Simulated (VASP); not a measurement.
## AlN: single point with PBEsol

The system is AlN.

```xyz
8
Lattice="4.3771 0.0000 0.0000 0.0000 -4.3771 0.0000 0.0000 0.0000 -4.3771" Properties=species:S:1:pos:R:3 pbc="T T T"
Al   -0.4455   -0.5040    0.4455
Al    2.1886   -2.1886    0.0000
Al    2.1886    0.0000   -2.1886
Al    0.0000   -2.1886   -2.1886
N     3.2829   -3.2829   -3.2829
N     1.0943   -1.0943   -3.2829
N     1.0943   -3.2829   -1.0943
N     3.2829   -1.0943   -1.0943
```

This cell differs from its parent crystal: atom 1 (Al) moved by -0.630 Å along [1 1 0] and -0.504 Å along [0 0 1].

* Program: VASP 6.6.1
* Task: single point
* Functional: PBEsol
* Potentials or basis: VASP PAW PBE potentials, release 64 (Al, N)
* Cutoff: 520 eV
* k mesh: 6 × 6 × 6
* Occupations: gaussian, width 0.05 eV
* Spin: no spin polarisation

```
Pressure               : 7.6 GPa
Largest force          : 6.697 eV/Å
Band gap on the k mesh : zero (bands 16 and 17 overlap by 0.36 eV)
```

Forces in eV/Å, atoms in the order of the input:
```
Al   3.246  4.875 -3.246
Al  -2.514 -2.633 -1.491
Al  -2.300  1.558  2.300
Al   1.491 -2.633  2.514
N   -0.437  0.045  0.437
N    0.883 -0.834  0.815
N    0.446  0.456 -0.446
N   -0.815 -0.834 -0.883
```

Stress tensor (GPa, compression positive):
```
 8.67  0.66  1.39
 0.66  5.46 -0.66
 1.39 -0.66  8.67
```

Levels at points of the mesh, in eV from the Fermi level:
| k point | band 12 | band 13 | band 14 | band 15 | band 16 | band 17 | band 18 | band 19 | band 20 | band 21 |
| --- | --- | --- | --- | --- | --- | --- | --- | --- | --- | --- |
| (0.00, 0.00, 0.00) | -2.81 | -2.74 | -1.26 | -0.93 | -0.93 | 0.08 | 3.12 | 3.22 | 3.45 | 6.58 |
| (0.50, 0.00, 0.00) | -2.73 | -2.64 | -2.62 | -1.48 | -0.67 | 1.54 | 5.38 | 5.68 | 5.79 | 7.27 |
| (0.00, 0.50, 0.00) | -2.80 | -2.80 | -2.66 | -1.44 | -0.63 | 1.64 | 5.45 | 5.69 | 5.72 | 7.25 |
| (0.50, 0.50, 0.00) | -3.01 | -2.19 | -1.74 | -1.20 | -0.35 | 3.22 | 5.61 | 6.81 | 7.37 | 7.44 |
| (0.50, 0.00, 0.50) | -3.11 | -2.20 | -1.86 | -1.14 | -0.30 | 3.16 | 5.60 | 6.81 | 7.29 | 7.50 |
| (0.50, 0.50, 0.50) | -1.69 | -1.61 | -0.93 | -0.91 | 0.20 | 4.49 | 4.55 | 4.68 | 5.97 | 6.78 |

Wall time 2.8 min on 1 thread of Intel(R) Xeon(R) Platinum 8375C CPU @ 2.90GHz (Ice Lake) (shared host), peak memory 0.26 GiB.

Caveat: the cell differs from its parent crystal (atom 1 (Al) moved by -0.630 Å along [1 1 0] and -0.504 Å along [0 0 1]); the cell stands under pressure; semilocal functionals underestimate gaps, and a narrow one can read as zero; the PAW data sets were made with another functional, which shifts forces and pressure a little.
